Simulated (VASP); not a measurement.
# Hf2Os5 in VASP: notebook

Runs on Hf2Os5. Level: PBE. Tasks: single point.

All numbers are computed with VASP 6.6.1; they aren't measurements. Logs are shortened: lines on timing, memory, paths and dates and some standing lists are left out, and cuts for length are marked.

### 1 The cell of the first run

The structure is monoclinic, space group Pm (No. 6). The conventional cell has a = 3.974 Å, b = 3.974 Å, c = 7.947 Å, α = 90.00°, β = 90.00°, γ = 90.00°. Hf (site symmetry m) has 8 Os at 2.81 to 2.83 Å within 3.7 Å. Within 3.7 Å of Hf (site symmetry m) lie 12 Os at 2.81 Å. Os (site symmetry m) has 6 Os at 2.64 to 2.98 Å and 4 Hf at 2.81 to 2.83 Å within 3.5 Å. Os (site symmetry m) has 6 Os at 2.65 to 2.98 Å and 4 Hf at 2.81 Å within 3.5 Å. Os (site symmetry m) has 6 Os at 2.81 Å and 4 Hf at 2.81 Å within 3.7 Å. Within 3.7 Å of Os (site symmetry m) lie 6 Os at 2.81 Å and 4 Hf at 2.81 Å. Within 3.5 Å of Os (site symmetry m) lie 8 Os at 2.64 to 2.97 Å and 4 Hf at 2.81 Å.

### 2 Single point, PBE

The input, INCAR:

```
SYSTEM = Hf2Os5
ALGO = Normal
EDIFF = 1E-6
ENCUT = 520
GGA = PE
GGA_COMPAT = .FALSE.
ISIF = 2
ISMEAR = -1
LASPH = .TRUE.
LCHARG = .FALSE.
LREAL = .FALSE.
LWAVE = .FALSE.
NBANDS = 39
NELM = 120
PREC = Accurate
SIGMA = 0.05
```

The input, KPOINTS:

```
k-points
0
G
  2 3 3
  0 0 0
```

The input, POSCAR:

```
Hf2Os5
1.0
    7.9471220000      0.0000000000      0.0000000000
    0.0000000000      3.9735610000      0.0000000000
    0.0000000000      0.0000000000      3.9735610000
Hf Os
2 5
Direct
    0.0000000000      0.0000000000      0.0000000000
    0.5000000000      0.0000000000      0.0000000000
    0.2516805455      0.5000001258     -0.0595979274
    0.2500000629      0.0000000000      0.5000001258
    0.7500000629      0.5000001258      0.0000000000
    0.7500000629      0.0000000000      0.5000001258
    0.5000000000      0.5000001258      0.5000001258
```

Potentials or basis: VASP PAW PBE potentials, release 64 (Hf_pv, Os).

On the command line:

```bash
$ cat potpaw_PBE.64/Hf_pv/POTCAR potpaw_PBE.64/Os/POTCAR > POTCAR
$ mpirun -np 1 vasp_std > vasp.out
```

OUTCAR:

```text
SYSTEM = Hf2Os5
   EDIFF = 1E-6
   ENCUT = 520
   GGA = PE
   ISIF = 2
   ISMEAR = -1
   LASPH = .TRUE.
   LREAL = .FALSE.
   NELM = 120
   PREC = Accurate

 ion  position               nearest neighbor table
   1  0.000  0.000  0.000-   5 2.81   6 2.81   4 2.81   5 2.81   6 2.81   4 2.81   3 2.83   3 2.83

   2  0.500  0.000  0.000-   4 2.81   7 2.81   7 2.81   7 2.81   5 2.81   6 2.81   4 2.81   6 2.81
                             7 2.81   5 2.81   3 2.81   3 2.81
   3  0.252  0.500  0.940-   7 2.64   4 2.65   4 2.65   2 2.81   2 2.81   1 2.83   1 2.83   7 2.97
                             4 2.98   4 2.98
   4  0.250  0.000  0.500-   3 2.65   3 2.65   2 2.81   7 2.81   1 2.81   7 2.81   2 2.81   1 2.81
                             3 2.98   3 2.98
   5  0.750  0.500  0.000-   1 2.81   6 2.81   2 2.81   6 2.81   7 2.81   1 2.81   6 2.81   7 2.81
                             2 2.81   6 2.81
   6  0.750  0.000  0.500-   1 2.81   5 2.81   2 2.81   5 2.81   7 2.81   1 2.81   5 2.81   7 2.81
                             2 2.81   5 2.81
   7  0.500  0.500  0.500-   3 2.64   2 2.81   4 2.81   5 2.81   6 2.81   2 2.81   2 2.81   4 2.81
                             5 2.81   6 2.81   2 2.81   3 2.97

  LATTYP: Found a simple tetragonal cell.
 ALAT       =     3.9735610000
 C/A-ratio  =     2.0000000000

  Lattice vectors:

 A1 = (   0.0000000000,   3.9735610000,   0.0000000000)
 A2 = (   0.0000000000,   0.0000000000,   3.9735610000)
 A3 = (   7.9471220000,   0.0000000000,   0.0000000000)

Analysis of symmetry for initial positions (statically):
=====================================================================
 Subroutine PRICEL returns:
 Original cell was already a primitive cell.

 Routine SETGRP: Setting up the symmetry group for a
 simple tetragonal supercell.

 Subroutine GETGRP returns: Found  2 space group operations
 (whereof  2 operations were pure point group operations)
 out of a pool of 16 trial point group operations.

The static configuration has the point symmetry C_1h.

Analysis of symmetry for dynamics (positions and initial velocities):
=====================================================================
 Subroutine PRICEL returns:
 Original cell was already a primitive cell.

 Routine SETGRP: Setting up the symmetry group for a
 simple tetragonal supercell.

 Subroutine GETGRP returns: Found  2 space group operations
 (whereof  2 operations were pure point group operations)
 out of a pool of 16 trial point group operations.

The dynamic configuration has the point symmetry C_1h.

 Subroutine INISYM returns: Found  2 space group operations
 (whereof  2 operations are pure point group operations),
 and found     1 'primitive' translations

----------------------------------------------------------------------------------------

                                     Primitive cell

  volume of cell :     125.4786

  direct lattice vectors                    reciprocal lattice vectors
     7.947122000  0.000000000  0.000000000     0.125831716  0.000000000  0.000000000
     0.000000000  3.973561000  0.000000000     0.000000000  0.251663432  0.000000000
     0.000000000  0.000000000  3.973561000     0.000000000  0.000000000  0.251663432

  length of vectors
     7.947122000  3.973561000  3.973561000     0.125831716  0.251663432  0.251663432

  position of ions in fractional coordinates (direct lattice)
     0.000000000  0.000000000  0.000000000
     0.500000000  0.000000000  0.000000000
     0.251680546  0.500000126  0.940402073
     0.250000063  0.000000000  0.500000126
     0.750000063  0.500000126  0.000000000
     0.750000063  0.000000000  0.500000126
     0.500000000  0.500000126  0.500000126

  ion indices of the primitive-cell ions
   primitive index   ion index
                 1           1
                 2           2
                 3           3
                 4           4
                 5           5
                 6           6
                 7           7

----------------------------------------------------------------------------------------

 KPOINTS: k-points

Automatic generation of k-mesh.
 Grid dimensions read from file:
 generate k-points for:    2    3    3

 Generating k-lattice:

  Cartesian coordinates                     Fractional coordinates (reciprocal lattice)
     0.062915858  0.000000000  0.000000000     0.500000000  0.000000000  0.000000000
     0.000000000  0.083887811  0.000000000     0.000000000  0.333333333  0.000000000
     0.000000000  0.000000000  0.083887811     0.000000000  0.000000000  0.333333333

  Length of vectors
     0.062915858  0.083887811  0.083887811

  Shift w.r.t. Gamma in fractional coordinates (k-lattice)
     0.000000000  0.000000000  0.000000000

 Subroutine IBZKPT returns following result:
 ===========================================

 Found      8 irreducible k-points:

 Following reciprocal coordinates:
            Coordinates               Weight
  0.000000  0.000000  0.000000      1.000000
  0.500000  0.000000  0.000000      1.000000
  0.000000  0.333333  0.000000      2.000000
  0.000000  0.000000  0.333333      2.000000
  0.500000  0.333333  0.000000      2.000000
  0.500000  0.000000  0.333333      2.000000
  0.000000  0.333333  0.333333      4.000000
  0.500000  0.333333  0.333333      4.000000
   k-points           NKPTS =      8   k-points in BZ     NKDIM =      8   number of bands    NBANDS=     39
   number of dos      NEDOS =    301   number of ions     NIONS =      7
   total plane-waves  NPLWV =  54000
   dimension x,y,z NGX =    60 NGY =   30 NGZ =   30
   dimension x,y,z NGXF=   120 NGYF=   60 NGZF=   60
   ions per type =               2   5
   NGX,Y,Z   is equivalent  to a cutoff of  12.55, 12.55, 12.55 a.u.
   NGXF,Y,Z  is equivalent  to a cutoff of  25.10, 25.10, 25.10 a.u.
 SYSTEM =  Hf2Os5
   PREC   = accura    normal or accurate (medium, high low for compatibility)
   ISTART =      0    job   : 0-new  1-cont  2-samecut
   ICHARG =      2    charge: 1-file 2-atom 10-const
   ISPIN  =      1    spin polarized calculation?
   LNONCOLLINEAR =      F non collinear calculations
   LSORBIT =      F    spin-orbit coupling
   LASPH  =      T    aspherical Exc in radial PAW
   ENCUT  =  520.0 eV  38.22 Ry    6.18 a.u.  14.78  7.39  7.39*2*pi/ulx,y,z
   NELM   =    120;   NELMIN=  2; NELMDL= -5     # of ELM steps
   EDIFF  = 0.1E-05   stopping-criterion for ELM
   LREAL  =      F    real-space projection
   EDIFFG = 0.1E-04   stopping-criterion for IOM
   NSW    =      0    number of steps for IOM
   IBRION =     -1    ionic relax: 0-MD 1-quasi-New 2-CG
   NFREE  =      0    steps in history (QN), initial steepest desc. (CG)
   ISIF   =      2    stress and relaxation
   ISYM   =      2    0-nonsym 1-usesym 2-fastsym
   POTIM  = 0.5000    time-step for ionic-motion
   TEBEG  =    0.0;   TEEND  =   0.0 temperature during run
   PSTRESS=    0.0 pullay stress
   NELECT =      60.0000    total number of electrons
   NUPDOWN=      -1.0000    fix difference up-down
   EMIN   =  10.00;   EMAX   =-10.00  energy-range for DOS
   EFERMI =   0.00;   METHOD = LEGACY
   ISMEAR =    -1;   SIGMA  =   0.05  broadening in eV -4-tet -1-fermi 0-gaus
   EFERMI_NEDOS =   21; number of points for ismear=-14 and -15
   IALGO  =     38    algorithm
   IMIX   =      4    mixing-type and parameters
     AMIX     =   0.40;   BMIX     =  1.00
     AMIX_MAG =   1.60;   BMIX_MAG =  1.00
  volume/ion in A,a.u.               =      17.93       120.97
  Fermi-wavevector in a.u.,A,eV,Ry     =   1.280173  2.419176 22.297815  1.638843
  Thomas-Fermi vector in A             =   2.412616
   LORBIT       =      0    0 simple, 1 ext, 2 COOP (PROOUT), +10 PAW based schemes
   GGA     = PE    functional components
   LHFCALC =     F    Hartree Fock is set to
   AEXX    =    0.0000 exact exchange contribution
   IVDW    =     0    specifies the selected vdW correction
   LEPSILON=     F    determine dielectric tensor
   LRPA    =     F    only Hartree local field effects (RPA)
 non-spin polarized calculation
  energy-cutoff  :      520.00
  volume of cell :      125.48
 maximum number of plane-waves:      3429
 NGX is ok and might be reduce to    60

 number of electron      59.9999998 magnetization

 Free energy of the ion-electron system (eV)
  ---------------------------------------------------
  ext. energy  EPLUGINS =         0.00000000
  ---------------------------------------------------
  free energy    TOTEN  =       -74.41966362 eV

  energy without entropy =      -74.33154313  energy(sigma->0) =      -74.37560337

 E-fermi :   5.9844     XC(G=0): -12.3849

 val. band max:        5.9798886159   @ k =   0.0000   0.3333   0.3333
 cond. band min:       6.0652575887   @ k =   0.0000   0.0000   0.0000
 fundamental gap:      0.0853689728
 Fermi energy:         5.9844233079

 k-point     1 :       0.0000    0.0000    0.0000
  band No.  band energies     occupation
      1     -24.2166      2.00000
      2     -24.2071      2.00000
      3     -24.1938      2.00000
      4     -24.0419      2.00000
      5     -24.0134      2.00000
      6     -24.0092      2.00000
[... 31 lines left out ...]
     38       9.3448      0.00000
     39       9.5967      0.00000

 k-point     2 :       0.5000    0.0000    0.0000
  band No.  band energies     occupation
      1     -24.2160      2.00000
      2     -24.2069      2.00000
      3     -24.1839      2.00000
      4     -24.0519      2.00000
      5     -24.0136      2.00000
      6     -24.0101      2.00000
[... 241 lines left out ...]
     38       9.3614      0.00000
     39       9.4589      0.00000

 k-point     8 :       0.5000    0.3333    0.3333
  band No.  band energies     occupation
      1     -24.2416      2.00000
      2     -24.2331      2.00000
      3     -24.1777      2.00000
      4     -24.0582      2.00000
      5     -24.0463      2.00000
      6     -24.0321      2.00000
[... 31 lines left out ...]
     38       9.1990      0.00000
     39       9.3427      0.00000

------------------------ aborting loop because EDIFF is reached ----------------------------------------

  FORCE on cell =-STRESS in cart. coord.  units (eV):
  Direction    XX          YY          ZZ          XY          YZ          ZX
  --------------------------------------------------------------------------------------
  -------------------------------------------------------------------------------------
  Total       -4.9625461     -3.8517915     -5.0722998      0.0000000      0.0000000     -1.4090237
  in kB      -63.3644238    -49.1817192    -64.7658166      0.0000000      0.0000000    -17.9911624
  external PRESSURE =     -59.1039865 kB  Pullay stress =       0.0000000 kB

 VOLUME and BASIS-vectors are now :
 -----------------------------------------------------------------------------
  energy-cutoff  :      520.00
  volume of cell :      125.48
      direct lattice vectors                 reciprocal lattice vectors
     7.947122000  0.000000000  0.000000000     0.125831716  0.000000000  0.000000000
     0.000000000  3.973561000  0.000000000     0.000000000  0.251663432  0.000000000
     0.000000000  0.000000000  3.973561000     0.000000000  0.000000000  0.251663432

 POSITION                                       TOTAL-FORCE (eV/Angst)
 -----------------------------------------------------------------------------------
      0.00000      0.00000      0.00000        -0.303037      0.000000      0.320730
      3.97356      0.00000      0.00000         0.225346      0.000000      0.502119
      2.00014      1.98678      3.73675        -0.029039      0.000000      0.004478
      1.98678      0.00000      1.98678         0.165864      0.000000      0.047493
      5.96034      1.98678      0.00000        -0.558682      0.000000     -0.442286
      5.96034      0.00000      1.98678        -0.203326      0.000000     -0.075666
      3.97356      1.98678      1.98678         0.702874      0.000000     -0.356867
 -----------------------------------------------------------------------------------
    total drift:                                0.000094     -0.000047     -0.000322

  FREE ENERGIE OF THE ION-ELECTRON SYSTEM (eV)
  ---------------------------------------------------
  free  energy   TOTEN  =       -74.4196636210 eV

  energy  without entropy=      -74.3315431260  energy(sigma->0) =      -74.37560337
```

Run time: 50 s. Hardware: 1 thread of Intel Xeon 8481C, shared host; peak memory 0.23 GiB.

What came out:

```
Free energy            : -74.4197 eV
Pressure               : -5.9 GPa
Largest force          : 0.788 eV/Å
Band gap on the k mesh : zero (bands 30 and 31 overlap by 1.18 eV)
```

Forces in eV/Å, atoms in the order of the input:
```
Hf  -0.303  0.000  0.321
Hf   0.225  0.000  0.502
Os  -0.029  0.000  0.004
Os   0.166  0.000  0.047
Os  -0.559  0.000 -0.442
Os  -0.203  0.000 -0.076
Os   0.703  0.000 -0.357
```

Levels at points of the mesh, in eV from the Fermi level:
```csv
k point,band 26,band 27,band 28,band 29,band 30,band 31,band 32,band 33,band 34,band 35
"(0.00, 0.00, 0.00)",-0.09,0.08,0.29,0.35,0.46,1.34,1.51,2.33,2.54,3.06
"(0.50, 0.00, 0.00)",0.23,0.41,0.67,0.74,1.09,1.31,1.36,1.76,2.23,2.44
```

Caveat: the k points lie up to 0.53 Å⁻¹ apart, too coarse for converged energies and pressures of a metal; spin-orbit coupling is left out, which moves the levels of the heavy elements.

### 3 Single point, PBE

The input, INCAR:

```
PREC     = Accurate       # precision mode
ENCUT    = 520            # plane-wave cutoff, eV
EDIFF    = 1E-6           # SCF threshold, eV
ISMEAR   = -1             # smearing method
SIGMA    = 0.05           # smearing width, eV
LREAL    = False          # projectors in reciprocal space
LASPH    = True           # aspherical terms in the spheres
NELM     = 120            # most SCF steps
ALGO     = Normal         # electronic algorithm
ISIF     = 2              # what is computed and relaxed
LWAVE    = False          # write WAVECAR
LCHARG   = False          # write CHGCAR
GGA      = PE             # functional
NBANDS   = 39             # bands
GGA_COMPAT= False
```

The input, KPOINTS:

```
regular mesh
0
Gamma
  2 3 3
```

Edit POSCAR of step 2 so:

```diff
@@ -10,3 +10,3 @@
     0.5000000000      0.0000000000      0.0000000000
-    0.2516805455      0.5000001258     -0.0595979274
+    0.0895847579      0.5004702331      0.4076285730
     0.2500000629      0.0000000000      0.5000001258
```

Potentials or basis: VASP PAW PBE potentials, release 64 (Hf_pv, Os).

On the command line:

```bash
$ cat potpaw_PBE.64/Hf_pv/POTCAR potpaw_PBE.64/Os/POTCAR > POTCAR
$ mpirun -np 1 vasp_std > vasp.out
```

Run time: 79 s. Hardware: 1 thread of Intel Xeon 8481C, shared host; peak memory 0.24 GiB.

It converged, with:

| Quantity | Value |
| --- | --- |
| Free energy | -73.7558 eV |
| Pressure | -2.5 GPa |
| Largest force | 2.815 eV/Å |
| Band gap on the k mesh | zero (bands 30 and 31 overlap by 0.74 eV) |

Forces on the atoms (eV/Å):
```
Hf  -0.640  0.007 -1.968
Hf  -0.472  0.000  0.106
Os  -1.995 -0.033  1.986
Os   2.639  0.027 -0.098
Os   0.058  0.001  0.221
Os   0.147 -0.002 -0.003
Os   0.263  0.000 -0.244
```

Stress tensor (GPa, compression positive):
```
-12.78   0.04   2.39
  0.04   3.26  -0.01
  2.39  -0.01   2.03
```

Levels at points of the mesh, in eV from the Fermi level:
| k point | band 26 | band 27 | band 28 | band 29 | band 30 | band 31 | band 32 | band 33 | band 34 | band 35 |
| --- | --- | --- | --- | --- | --- | --- | --- | --- | --- | --- |
| (0.00, 0.00, 0.00) | -0.67 | -0.17 | 0.00 | 0.12 | 0.32 | 1.21 | 1.56 | 1.65 | 2.18 | 2.64 |
| (0.50, 0.00, 0.00) | -0.31 | -0.01 | 0.28 | 0.34 | 0.55 | 0.68 | 0.80 | 1.50 | 2.30 | 2.41 |

Caveat: the k points lie up to 0.53 Å⁻¹ apart, too coarse for converged energies and pressures of a metal; spin-orbit coupling is left out, which moves the levels of the heavy elements; forces of over 1 eV/Å act on the atoms, so gaps and moduli don't describe the material at rest.

The gap in the log of VASP goes by the Fermi energy; the results here count the filled bands.